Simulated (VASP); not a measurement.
# SnO2 (Fm-3m) in VASP: single point with r2SCAN

Aim: the single point of SnO2 with r2SCAN.

Program: VASP 6.6.1. These are calculated values, not measurements. Logs are shortened: lines on timing, memory, paths and dates and some standing lists are left out, and cuts for length are marked.

## 1. The cell of the first run

It takes space group Fm-3m (No. 225, cubic). Conventional cell: a = 5.067 Å, b = 5.067 Å, c = 5.067 Å, α = 90.00°, β = 90.00°, γ = 90.00°. Sn (site symmetry m-3m) has 8 O at 2.19 Å within 2.9 Å. O (site symmetry -43m) has 4 Sn at 2.19 Å and 6 O at 2.53 Å within 2.9 Å.

## 2. Single point, r2SCAN

Contents of POSCAR:

```
SnO2
1.0
    0.0000000000      2.5335925351      2.5335925351
    2.5335925351      0.0000000000      2.5335925351
    2.5335925351      2.5335925351      0.0000000000
Sn O
1 2
Direct
    0.0000000000      0.0000000000      0.0000000000
    0.2500000000      0.2500000000      0.2500000000
    0.7500000000      0.7500000000      0.7500000000
```

Contents of INCAR.step1:

```
SYSTEM = SnO2
  PREC = Accurate
  ENCUT = 1480
  ISMEAR = 0
  SIGMA = 0.02
  LREAL = .False.
  LASPH = .True.
  NELM = 120
  NBANDS = 20
  GGA = PE
  ALGO = Normal
  EDIFF = 1E-5
  LWAVE = .True.
  LCHARG = .False.
  GGA_COMPAT = .False.
```

Contents of INCAR.step2:

```
SYSTEM = SnO2
  PREC = Accurate
  ENCUT = 1480
  EDIFF = 1E-6
  ISMEAR = 0
  SIGMA = 0.02
  LREAL = .False.
  LASPH = .True.
  NELM = 120
  ALGO = Normal
  ISIF = 2
  LWAVE = .False.
  LCHARG = .True.
  METAGGA = R2SCAN
  LMIXTAU = .True.
  LELF = .True.
  LVHAR = .True.
  NBANDS = 20
  ISTART = 1
  GGA_COMPAT = .False.
```

Contents of KPOINTS:

```
Automatic mesh
0
Gamma
  10 10 10
  0 0 0
```

Potentials or basis: VASP PAW PBE potentials, release 64 (Sn_d, O_h).

Run with:

```sh
cat potpaw_PBE.64/Sn_d/POTCAR potpaw_PBE.64/O_h/POTCAR > POTCAR
cp INCAR.step1 INCAR
mpirun -np 1 vasp_std > vasp.out
cp INCAR.step2 INCAR
mpirun -np 1 vasp_std > vasp.out
```

OUTCAR:

```text
SYSTEM = SnO2
   PREC = Accurate
   ENCUT = 1480
   EDIFF = 1E-6
   ISMEAR = 0
   LREAL = .False.
   LASPH = .True.
   NELM = 120
   ISIF = 2
   METAGGA = R2SCAN
   ISTART = 1

 ion  position               nearest neighbor table
   1  0.000  0.000  0.000-   3 2.19   3 2.19   3 2.19   2 2.19   3 2.19   2 2.19   2 2.19   2 2.19

   2  0.250  0.250  0.250-   1 2.19   1 2.19   1 2.19   1 2.19
   3  0.750  0.750  0.750-   1 2.19   1 2.19   1 2.19   1 2.19

  LATTYP: Found a face centered cubic cell.
 ALAT       =     5.0671850702

  Lattice vectors:

 A1 = (   0.0000000000,   2.5335925351,   2.5335925351)
 A2 = (   2.5335925351,   0.0000000000,   2.5335925351)
 A3 = (   2.5335925351,   2.5335925351,   0.0000000000)

Analysis of symmetry for initial positions (statically):
=====================================================================
 Subroutine PRICEL returns:
 Original cell was already a primitive cell.

 Routine SETGRP: Setting up the symmetry group for a
 face centered cubic supercell.

 Subroutine GETGRP returns: Found 48 space group operations
 (whereof 48 operations were pure point group operations)
 out of a pool of 48 trial point group operations.

The static configuration has the point symmetry O_h .

Analysis of symmetry for dynamics (positions and initial velocities):
=====================================================================
 Subroutine PRICEL returns:
 Original cell was already a primitive cell.

 Routine SETGRP: Setting up the symmetry group for a
 face centered cubic supercell.

 Subroutine GETGRP returns: Found 48 space group operations
 (whereof 48 operations were pure point group operations)
 out of a pool of 48 trial point group operations.

The dynamic configuration has the point symmetry O_h .

 Subroutine INISYM returns: Found 48 space group operations
 (whereof 48 operations are pure point group operations),
 and found     1 'primitive' translations

----------------------------------------------------------------------------------------

                                     Primitive cell

  volume of cell :      32.5267

  direct lattice vectors                    reciprocal lattice vectors
     0.000000000  2.533592535  2.533592535    -0.197348229  0.197348229  0.197348229
     2.533592535  0.000000000  2.533592535     0.197348229 -0.197348229  0.197348229
     2.533592535  2.533592535  0.000000000     0.197348229  0.197348229 -0.197348229

  length of vectors
     3.583040925  3.583040925  3.583040925     0.341817160  0.341817160  0.341817160

  position of ions in fractional coordinates (direct lattice)
     0.000000000  0.000000000  0.000000000
     0.250000000  0.250000000  0.250000000
     0.750000000  0.750000000  0.750000000

  ion indices of the primitive-cell ions
   primitive index   ion index
                 1           1
                 2           2
                 3           3

----------------------------------------------------------------------------------------

 KPOINTS: Automatic mesh

Automatic generation of k-mesh.
 Grid dimensions read from file:
 generate k-points for:   10   10   10

 Generating k-lattice:

  Cartesian coordinates                     Fractional coordinates (reciprocal lattice)
    -0.019734823  0.019734823  0.019734823     0.100000000  0.000000000  0.000000000
     0.019734823 -0.019734823  0.019734823     0.000000000  0.100000000  0.000000000
     0.019734823  0.019734823 -0.019734823     0.000000000  0.000000000  0.100000000

  Length of vectors
     0.034181716  0.034181716  0.034181716

  Shift w.r.t. Gamma in fractional coordinates (k-lattice)
     0.000000000  0.000000000  0.000000000

 Subroutine IBZKPT returns following result:
 ===========================================

 Found     47 irreducible k-points:

 Following reciprocal coordinates:
            Coordinates               Weight
  0.000000  0.000000  0.000000      1.000000
  0.100000  0.000000  0.000000      8.000000
  0.200000  0.000000  0.000000      8.000000
  0.300000  0.000000  0.000000      8.000000
  0.400000  0.000000  0.000000      8.000000
  0.500000  0.000000  0.000000      4.000000
[... 16 lines left out ...]
  0.300000  0.300000  0.000000      6.000000
  0.400000  0.300000  0.000000     24.000000
 [... further k-points ...]
   k-points           NKPTS =     47   k-points in BZ     NKDIM =     47   number of bands    NBANDS=     20
   number of dos      NEDOS =    301   number of ions     NIONS =      3
   total plane-waves  NPLWV = 110592
   dimension x,y,z NGX =    48 NGY =   48 NGZ =   48
   dimension x,y,z NGXF=    96 NGYF=   96 NGZF=   96
   ions per type =               1   2
   NGX,Y,Z   is equivalent  to a cutoff of  22.27, 22.27, 22.27 a.u.
   NGXF,Y,Z  is equivalent  to a cutoff of  44.54, 44.54, 44.54 a.u.
 SYSTEM =  SnO2
   PREC   = accura    normal or accurate (medium, high low for compatibility)
   ISTART =      1    job   : 0-new  1-cont  2-samecut
   ICHARG =      0    charge: 1-file 2-atom 10-const
   ISPIN  =      1    spin polarized calculation?
   LNONCOLLINEAR =      F non collinear calculations
   LSORBIT =      F    spin-orbit coupling
   LASPH  =      T    aspherical Exc in radial PAW
   ENCUT  = 1480.0 eV 108.78 Ry   10.43 a.u.  11.24 11.24 11.24*2*pi/ulx,y,z
   NELM   =    120;   NELMIN=  2; NELMDL=  0     # of ELM steps
   EDIFF  = 0.1E-05   stopping-criterion for ELM
   LREAL  =      F    real-space projection
[... 7 lines left out ...]
   TEBEG  =    0.0;   TEEND  =   0.0 temperature during run
   PSTRESS=    0.0 pullay stress
   NELECT =      26.0000    total number of electrons
   NUPDOWN=      -1.0000    fix difference up-down
   EMIN   =  10.00;   EMAX   =-10.00  energy-range for DOS
   EFERMI =   0.00;   METHOD = LEGACY
   ISMEAR =     0;   SIGMA  =   0.02  broadening in eV -4-tet -1-fermi 0-gaus
   EFERMI_NEDOS =   21; number of points for ismear=-14 and -15
   IALGO  =     38    algorithm
   IMIX   =      4    mixing-type and parameters
     AMIX     =   0.40;   BMIX     =  1.00
     AMIX_MAG =   1.60;   BMIX_MAG =  1.00
  volume/ion in A,a.u.               =      10.84        73.17
  Fermi-wavevector in a.u.,A,eV,Ry     =   1.519331  2.871120 31.407252  2.308368
  Thomas-Fermi vector in A             =   2.628332
   LORBIT       =      0    0 simple, 1 ext, 2 COOP (PROOUT), +10 PAW based schemes
   METAGGA = R2SCAN    functional components
   LHFCALC =     F    Hartree Fock is set to
   AEXX    =    0.0000 exact exchange contribution
   IVDW    =     0    specifies the selected vdW correction
   LEPSILON=     F    determine dielectric tensor
   LRPA    =     F    only Hartree local field effects (RPA)
 non-spin polarized calculation
 Gauss-broadening in eV      SIGMA  =   0.02
  energy-cutoff  :     1480.00
  volume of cell :       32.53
 maximum number of plane-waves:      4279
 NGX is ok and might be reduce to    48
   NGX = 23   NGY = 23   NGZ = 23

 number of electron      26.0000001 magnetization

 Free energy of the ion-electron system (eV)
  ---------------------------------------------------
  ext. energy  EPLUGINS =         0.00000000
  ---------------------------------------------------
  free energy    TOTEN  =       -41.51105236 eV

  energy without entropy =      -41.51105236  energy(sigma->0) =      -41.51105236

 E-fermi :   8.2875     XC(G=0): -12.7696

 val. band max:        8.1634027719   @ k =  -0.3000   0.5000   0.2000
 cond. band min:       9.0314546790   @ k =   0.0000   0.0000   0.0000
 fundamental gap:      0.8680519071
 Fermi energy:         8.2874959777

 k-point     1 :       0.0000    0.0000    0.0000
  band No.  band energies     occupation
      1     -12.9763      2.00000
      2     -12.9763      2.00000
      3     -12.9763      2.00000
      4     -12.7885      2.00000
      5     -12.7885      2.00000
      6     -12.5124      2.00000
[... 12 lines left out ...]
     19      24.4421      0.00000
     20      24.4421      0.00000

 k-point     2 :       0.1000    0.0000    0.0000
  band No.  band energies     occupation
      1     -13.0331      2.00000
      2     -12.9678      2.00000
      3     -12.9678      2.00000
      4     -12.7890      2.00000
      5     -12.7890      2.00000
      6     -12.4050      2.00000
[... 12 lines left out ...]
     19      24.4758      0.00000
     20      24.4758      0.00000

 k-point     3 :       0.2000    0.0000    0.0000
  band No.  band energies     occupation
      1     -13.1973      2.00000
      2     -12.9481      2.00000
      3     -12.9481      2.00000
      4     -12.7877      2.00000
      5     -12.7877      2.00000
      6     -12.0601      2.00000
[... 12 lines left out ...]
     19      24.5599      0.00000
     20      24.5599      0.00000

 k-point     4 :       0.3000    0.0000    0.0000
  band No.  band energies     occupation
      1     -13.3948      2.00000
      2     -12.9301      2.00000
      3     -12.9301      2.00000
      4     -12.7794      2.00000
      5     -12.7794      2.00000
      6     -11.5074      2.00000
[... 12 lines left out ...]
     19      24.6178      0.00000
     20      25.3502      0.00000

 k-point     5 :       0.4000    0.0000    0.0000
  band No.  band energies     occupation
      1     -13.5447      2.00000
      2     -12.9216      2.00000
      3     -12.9216      2.00000
      4     -12.7663      2.00000
      5     -12.7663      2.00000
      6     -10.8458      2.00000
[... 12 lines left out ...]
     19      24.5357      0.00000
     20      24.9687      0.00000
[... 353 lines left out ...]
      6     -10.6478      2.00000
[... 12 lines left out ...]
     19      24.5409      0.00000
     20      28.2634      0.00000

 k-point    22 :      -0.2000    0.2000    0.0000
  band No.  band energies     occupation
      1     -13.2947      2.00000
      2     -13.1101      2.00000
      3     -12.9109      2.00000
      4     -12.8002      2.00000
      5     -12.7860      2.00000
      6     -11.2921      2.00000
[... 12 lines left out ...]
     19      24.4757      0.00000
     20      27.5480      0.00000

 k-point    23 :       0.3000    0.3000    0.0000
  band No.  band energies     occupation
      1     -13.4594      2.00000
      2     -12.8647      2.00000
      3     -12.8647      2.00000
      4     -12.8374      2.00000
      5     -12.7591      2.00000
      6     -11.4875      2.00000
[... 12 lines left out ...]
     19      25.5167      0.00000
     20      29.2379      0.00000

 k-point    24 :       0.4000    0.3000    0.0000
  band No.  band energies     occupation
      1     -13.5355      2.00000
      2     -12.9055      2.00000
      3     -12.8450      2.00000
      4     -12.8443      2.00000
      5     -12.7531      2.00000
      6     -11.0926      2.00000
[... 12 lines left out ...]
     19      25.8600      0.00000
     20      28.4929      0.00000

 [... further k-points ...]

------------------------ aborting loop because EDIFF is reached ----------------------------------------

  FORCE on cell =-STRESS in cart. coord.  units (eV):
  Direction    XX          YY          ZZ          XY          YZ          ZX
  --------------------------------------------------------------------------------------
  -------------------------------------------------------------------------------------
  Total        0.2319742      0.2319742      0.2319742     -0.0000000      0.0000000      0.0000000
  in kB       11.4264120     11.4264120     11.4264120     -0.0000000      0.0000000      0.0000000
  external PRESSURE =      11.4264120 kB  Pullay stress =       0.0000000 kB

 VOLUME and BASIS-vectors are now :
 -----------------------------------------------------------------------------
  energy-cutoff  :     1480.00
  volume of cell :       32.53
      direct lattice vectors                 reciprocal lattice vectors
     0.000000000  2.533592535  2.533592535    -0.197348229  0.197348229  0.197348229
     2.533592535  0.000000000  2.533592535     0.197348229 -0.197348229  0.197348229
     2.533592535  2.533592535  0.000000000     0.197348229  0.197348229 -0.197348229

 POSITION                                       TOTAL-FORCE (eV/Angst)
 -----------------------------------------------------------------------------------
      0.00000      0.00000      0.00000         0.000000     -0.000000      0.000000
      1.26680      1.26680      1.26680         0.000000      0.000000      0.000000
      3.80039      3.80039      3.80039        -0.000000     -0.000000     -0.000000
 -----------------------------------------------------------------------------------
    total drift:                               -0.000000     -0.000000      0.000000

  FREE ENERGIE OF THE ION-ELECTRON SYSTEM (eV)
  ---------------------------------------------------
  free  energy   TOTEN  =       -41.5110523575 eV

  energy  without entropy=      -41.5110523575  energy(sigma->0) =      -41.51105236
```

It took 15 min on 1 thread of AMD EPYC 7R43 (Zen 3), shared host; peak memory 0.42 GiB.

What came out:

- Free energy: -41.5111 eV
- Pressure: 1.1 GPa
- Band gap on the k mesh: 0.87 eV (least direct gap 2.29 eV)

Levels at points of the mesh, in eV from the valence-band top:
```csv
k point,band 11,band 12,band 13,band 14,band 15,band 16
"(0.00, 0.00, 0.00)",-1.43,-1.43,-1.43,0.87,7.91,7.91
"(0.50, 0.00, 0.00)",-3.46,-2.19,-2.19,5.55,8.63,11.42
"(0.50, 0.50, 0.00)",-0.20,-0.20,-0.12,3.87,8.11,10.49
```

Caveat: the PAW data sets were made with another functional, which shifts forces and pressure a little; spin-orbit coupling is left out, which moves the levels of the heavy elements.
